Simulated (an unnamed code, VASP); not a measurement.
# La: VASP beside the unnamed code

File INCAR:

```
SYSTEM = La
PREC     = Accurate       ! precision mode
ENCUT    = 520            ! plane-wave cutoff, eV
EDIFF    = 1E-6           ! SCF threshold, eV
ISMEAR   = 0              ! smearing method
SIGMA    = 0.15           ! smearing width, eV
LREAL    = .FALSE.        ! projectors in reciprocal space
LASPH    = .TRUE.         ! aspherical terms in the spheres
NELM     = 100            ! most SCF steps
ALGO     = Fast           ! electronic algorithm
ISIF     = 2              ! what is computed and relaxed
LWAVE    = .FALSE.        ! write WAVECAR
LCHARG   = .FALSE.        ! write CHGCAR
GGA      = PS             ! functional
NBANDS   = 30             ! bands
```

The input KPOINTS:

```
Automatic mesh
0
G
  12 12 4
  0 0 0
```

The input POSCAR:

```
La
1.0
    3.6612629057      0.0000000000      0.0000000000
   -1.8306314528      3.1707466863      0.0000000000
    0.0000000000      0.0000000000     13.1161000000
La
4
Direct
    0.0000000000      0.0000000000      0.0000000000
    0.0000000000      0.0000000000      0.5000000000
    0.3333333333      0.6666666667      0.2500000000
    0.6666666667      0.3333333333      0.7500000000
```

Input for the unnamed code:

```yaml
crystal:
  lattice:
    - [3.6612629057, 0.0, 0.0]
    - [-1.8306314528, 3.1707466863, 0.0]
    - [0.0, 0.0, 13.1161]
  atoms:
    - { symbol: La, position: [0.0, 0.0, 0.0] }
    - { symbol: La, position: [0.0, 0.0, 0.5] }
    - { symbol: La, position: [0.3333333333, 0.6666666667, 0.25] }
    - { symbol: La, position: [0.6666666667, 0.3333333333, 0.75] }
basis:
  ecutwfc: 420
kpoints:
  mp_grid: { grid: [12, 12, 4] }
hamiltonian:
  xc: pbesol
scf:
  occupations: { method: gaussian, width: 0.15 }
output:
  forces: true
  stress: true
  eigenvalues: true
  write_density: true
  write_potential: true
  elf: true
  volumetric_format: npy
```

Alike in both runs: task single point; functional PBEsol; k mesh 12 × 12 × 4; occupations gaussian, width 0.15 eV; no spin polarisation.

```csv
,VASP,unnamed code
version,VASP 6.6.1,unnamed code
potentials or method,"VASP PAW PBE potentials, release 64 (La)","scalar-relativistic, plane waves, PAW"
plane-wave cutoff (eV),520,420
valence electrons in the cell,44,44
```

The unnamed code gave:

```
gap on the k mesh at the Fermi level (eV)                     : none
pressure (GPa)                                                : -2.4
traceless stress, the component that is largest in VASP (GPa) : -2.75
```

Problem. What did VASP give for the same quantities?

Solution. gap on the k mesh at the Fermi level (eV): none; pressure (GPa): -2.4; traceless stress, the component that is largest in VASP (GPa): -2.77.

VASP's potentials were made for PBE, not for PBEsol. A gap of «none» marks a metal or a gap that the smearing closes.

Spin-orbit coupling is off throughout.

Time and hardware:

- unnamed code: 5.6 s of wall time on 4 threads of an Intel Xeon at 2.7 GHz, started by `dft run input.yaml --threads 4 --pin off --max-ram 10240MiB --backend cpu --events-out ev --progress --plain --runs-dir out`.

Each time is that of a single run on a shared host, so it is rough. A time includes anything else that the run computed. The unnamed code was a development build. These times show the scale of the cost.
